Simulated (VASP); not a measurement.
Ru:

```
CELL_PARAMETERS angstrom
4.24692 0.00000 0.00000
-2.12346 3.67794 0.00000
0.00000 0.00000 2.60336
ATOMIC_POSITIONS crystal
Ru 0.00000 0.00000 0.00000
Ru 0.33333 0.66667 0.50000
Ru 0.66667 0.33333 0.50000
```

This isn't the form of Ru at room conditions, which is hcp.

| Quantity | Value |
| --- | --- |
| Program | VASP 6.6.1 |
| Task | relaxation of cell and atoms |
| Functional | LDA |
| Potentials or basis | VASP PAW LDA potentials, release 64 (Ru_pv) |
| Cutoff | 600 eV |
| k mesh | 9 × 9 × 12 |
| Occupations | fermi-dirac, width 0.1 eV |
| Spin | no spin polarisation |

At the start: pressure -3.2 GPa; volume 13.55 Å³/atom.

Q: How do energy, volume and symmetry change on relaxing?

A: Over 7 steps the energy falls by 8.2 meV/atom and the volume is 13.44 Å³/atom (-0.8 %); space group P6/mmm (No. 191, to 0.1 Å) before and after.

The path:
```csv
step,energy change (eV),largest force (eV/Å),pressure (GPa),volume (Å³)
1,0.0000,0.0000,-3.19,40.66
2,0.0476,0.0000,12.78,39.07
3,-0.0216,0.0000,1.92,40.09
4,-0.0181,0.0000,-3.10,40.74
5,-0.0246,0.0000,-0.17,40.35
6,-0.0246,0.0000,0.27,40.30
7,-0.0246,0.0000,0.01,40.33
```

Final structure:
```cif
data_structure
_symmetry_space_group_name_H-M 'P 1'
_symmetry_Int_Tables_number 1
_cell_length_a 4.2033
_cell_length_b 4.2033
_cell_length_c 2.6359
_cell_angle_alpha 90.000
_cell_angle_beta 90.000
_cell_angle_gamma 120.000
_cell_volume 40.33
loop_
_atom_site_label
_atom_site_type_symbol
_atom_site_fract_x
_atom_site_fract_y
_atom_site_fract_z
_atom_site_occupancy
Ru1 Ru 0.00000 0.00000 0.00000 1
Ru2 Ru 0.33333 0.66667 0.50000 1
Ru3 Ru 0.66667 0.33333 0.50000 1
```

Run time: the LDA cell relaxation behind this (3 atoms in its input) took 10 min (wall time) on one MPI rank of AMD EPYC 7R43 (Zen 3). Launch command: `mpirun -np 1 vasp_std > vasp.out`. The host was shared with other jobs, which can slow a run.
